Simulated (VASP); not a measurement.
# SnO2 (I4_1/amd) in VASP: a series of runs, part 2 of 2

VASP 6.6.1.

## (3) Single point, LDA

INCAR reads:

```
SYSTEM = SnO2
ALGO     = Normal         ! electronic algorithm
EDIFF    = 1E-6           ! SCF threshold, eV
ENCUT    = 520            ! plane-wave cutoff, eV
GGA      = CA             ! functional
ISIF     = 2              ! what is computed and relaxed
ISMEAR   = 0              ! smearing method
LASPH    = .TRUE.         ! aspherical terms in the spheres
LCHARG   = .TRUE.         ! write CHGCAR
LELF     = .TRUE.         ! ELF
LREAL    = .FALSE.        ! projectors in reciprocal space
LVHAR    = .TRUE.       
LWAVE    = .FALSE.        ! write WAVECAR
NBANDS   = 35             ! bands
NELM     = 60             ! most SCF steps
PREC     = Accurate       ! precision mode
SIGMA    = 0.02           ! smearing width, eV
```

KPOINTS reads:

```
k-points
0
G
  10 10 10
  0 0 0
```

POSCAR reads:

```
SnO2
1.0
   -1.9861130378      1.9861130378      5.0901677925
    1.9861130378     -1.9861130378      5.0901677925
    1.9861130378      1.9861130378     -5.0901677925
Sn O
2 4
Direct
    0.7500000000      0.2500000000      0.5000000000
    0.0000000000      0.0000000000      0.0000000000
    0.7969975833      0.7969975833      0.0000000000
    0.9530024167      0.4530024167      0.5000000000
    0.2030024167      0.2030024167      0.0000000000
    0.5469975833      0.0469975833      0.5000000000
```

Potentials or basis: VASP PAW LDA potentials, release 64 (Sn_d, O).

Run with:

```bash
> cat potpaw_LDA.64/Sn_d/POTCAR potpaw_LDA.64/O/POTCAR > POTCAR
> mpirun -np 1 vasp_std > vasp.out
```

OUTCAR:

```text
SYSTEM = SnO2
   EDIFF = 1E-6
   ENCUT = 520
   GGA = CA
   ISIF = 2
   ISMEAR = 0
   LASPH = .TRUE.
   LREAL = .FALSE.
   NELM = 60
   PREC = Accurate

 ion  position               nearest neighbor table
   1  0.750  0.250  0.500-   3 2.04   5 2.04   3 2.04   5 2.04   4 2.07   6 2.07   2 3.23   2 3.23
                             2 3.23   2 3.23
   2  0.000  0.000  0.000-   6 2.04   4 2.04   6 2.04   4 2.04   3 2.07   5 2.07   1 3.23   1 3.23
                             1 3.23   1 3.23
   3  0.797  0.797  0.000-   1 2.04   1 2.04   2 2.07
   4  0.953  0.453  0.500-   2 2.04   2 2.04   1 2.07
   5  0.203  0.203  0.000-   1 2.04   1 2.04   2 2.07
   6  0.547  0.047  0.500-   2 2.04   2 2.04   1 2.07

  LATTYP: Found a body centered tetragonal cell.
 ALAT       =     3.9722260756
 C/A-ratio  =     2.5628791995

  Lattice vectors:

 A1 = (  -1.9861130378,   1.9861130378,   5.0901677925)
 A2 = (   1.9861130378,  -1.9861130378,   5.0901677925)
 A3 = (   1.9861130378,   1.9861130378,  -5.0901677925)

Analysis of symmetry for initial positions (statically):
=====================================================================
 Subroutine PRICEL returns:
[... 187 lines left out ...]
 Fermi energy:         4.0366205540

 k-point     1 :       0.0000    0.0000    0.0000
  band No.  band energies     occupation
      1     -16.3479      2.00000
      2     -16.3259      2.00000
      3     -16.1786      2.00000
      4     -15.6107      2.00000
      5     -15.4837      2.00000
      6     -15.4837      2.00000
[... 901 lines left out ...]
     34      15.1714      0.00000
     35      16.5221      0.00000

 [... further k-points ...]

------------------------ aborting loop because EDIFF is reached ----------------------------------------

  FORCE on cell =-STRESS in cart. coord.  units (eV):
  Direction    XX          YY          ZZ          XY          YZ          ZX
  --------------------------------------------------------------------------------------
  -------------------------------------------------------------------------------------
  Total        0.3992884      0.3992884      0.5818471      0.0000000      0.0000000      0.0000000
  in kB        7.9652106      7.9652106     11.6069864      0.0000000      0.0000000      0.0000000
  external PRESSURE =       9.1791358 kB  Pullay stress =       0.0000000 kB

 VOLUME and BASIS-vectors are now :
 -----------------------------------------------------------------------------
  energy-cutoff  :      520.00
  volume of cell :       80.32
      direct lattice vectors                 reciprocal lattice vectors
    -1.986113038  1.986113038  5.090167792     0.000000000  0.251748008  0.098228589
     1.986113038 -1.986113038  5.090167792     0.251748008  0.000000000  0.098228589
     1.986113038  1.986113038 -5.090167792     0.251748008  0.251748008  0.000000000

 POSITION                                       TOTAL-FORCE (eV/Angst)
 -----------------------------------------------------------------------------------
      0.00000      1.98611      2.54508        -0.000000     -0.000000     -0.000000
      0.00000      0.00000      0.00000        -0.000000     -0.000000      0.000000
      0.00000      0.00000      8.11370        -0.000000      0.000000     -0.038620
      0.00000      1.98611      4.61172         0.000000     -0.000000      0.038620
      0.00000      0.00000      2.06663        -0.000000      0.000000      0.038620
      0.00000      1.98611      0.47845         0.000000     -0.000000     -0.038620
 -----------------------------------------------------------------------------------
    total drift:                                0.000000     -0.000000      0.000000

  FREE ENERGIE OF THE ION-ELECTRON SYSTEM (eV)
  ---------------------------------------------------
  free  energy   TOTEN  =       -41.7351188453 eV

  energy  without entropy=      -41.7351188453  energy(sigma->0) =      -41.73511885
```

OSZICAR:

```text
N       E                     dE             d eps       ncg     rms          rms(c)
DAV:   1     0.644943067436E+03    0.64494E+03   -0.25543E+04  7836   0.225E+03
DAV:   2     0.567222816931E+02   -0.58822E+03   -0.55316E+03  7724   0.605E+02
DAV:   3    -0.426741445047E+02   -0.99396E+02   -0.97709E+02  7770   0.211E+02
DAV:   4    -0.479833531224E+02   -0.53092E+01   -0.52703E+01  8962   0.533E+01
DAV:   5    -0.481282517141E+02   -0.14490E+00   -0.14465E+00  8878   0.923E+00    0.160E+01
DAV:   6    -0.417776632888E+02    0.63506E+01   -0.18214E+01 11589   0.673E+01    0.637E+00
DAV:   7    -0.418304097458E+02   -0.52746E-01   -0.22467E+00  7898   0.825E+00    0.326E+00
DAV:   8    -0.417522601683E+02    0.78150E-01   -0.26395E-01 11138   0.489E+00    0.781E-01
DAV:   9    -0.417349177043E+02    0.17342E-01   -0.49576E-02 11358   0.359E+00    0.146E-01
DAV:  10    -0.417351070825E+02   -0.18938E-03   -0.44020E-03 10253   0.638E-01    0.573E-02
DAV:  11    -0.417351167738E+02   -0.96913E-05   -0.33927E-04 11441   0.242E-01    0.193E-02
DAV:  12    -0.417351243576E+02   -0.75837E-05   -0.47699E-05  8427   0.483E-02    0.179E-02
DAV:  13    -0.417351186817E+02    0.56759E-05   -0.22915E-05  9454   0.659E-02    0.254E-03
DAV:  14    -0.417351188453E+02   -0.16364E-06   -0.27762E-06  6188   0.153E-02
   1 F= -.41735119E+02 E0= -.41735119E+02  d E =-.267508E-12
```

Run time: 13 min. Hardware: 1 thread of Intel Xeon Platinum 8259CL at 2.50GHz (Skylake/Cascade Lake), shared host; peak memory 0.4 GiB.

What came out:

```
Free energy            : -41.7351 eV
Pressure               : 0.9 GPa
Largest force          : 0.039 eV/Å
Band gap on the k mesh : 1.77 eV (least direct gap 2.16 eV)
```

Forces on the atoms (eV/Å):
```
Sn   0.000  0.000  0.000
Sn   0.000  0.000  0.000
O    0.000  0.000 -0.039
O    0.000  0.000  0.039
O    0.000  0.000  0.039
O    0.000  0.000 -0.039
```

Stress tensor (GPa, compression positive):
```
0.80 0.00 0.00
0.00 0.80 0.00
0.00 0.00 1.16
```

Levels at points of the mesh, in eV from the valence-band top:
```csv
k point,band 22,band 23,band 24,band 25,band 26,band 27,band 28,band 29,band 30,band 31
"(0.00, 0.00, 0.00)",-1.07,-0.68,-0.68,-0.39,-0.39,1.77,5.69,9.11,9.69,9.75
"(0.50, 0.00, 0.00)",-1.13,-0.79,-0.77,-0.58,-0.37,5.07,6.29,7.87,8.58,9.85
"(0.50, 0.50, 0.00)",-0.90,-0.81,-0.81,-0.04,-0.04,7.41,7.41,7.64,7.64,8.67
"(0.50, 0.50, 0.50)",-2.81,-1.05,-1.05,-0.29,-0.29,4.41,4.41,7.45,7.45,11.98
```

Caveat: spin-orbit coupling is left out, which moves the levels of the heavy elements. A k mesh can miss the band edges.
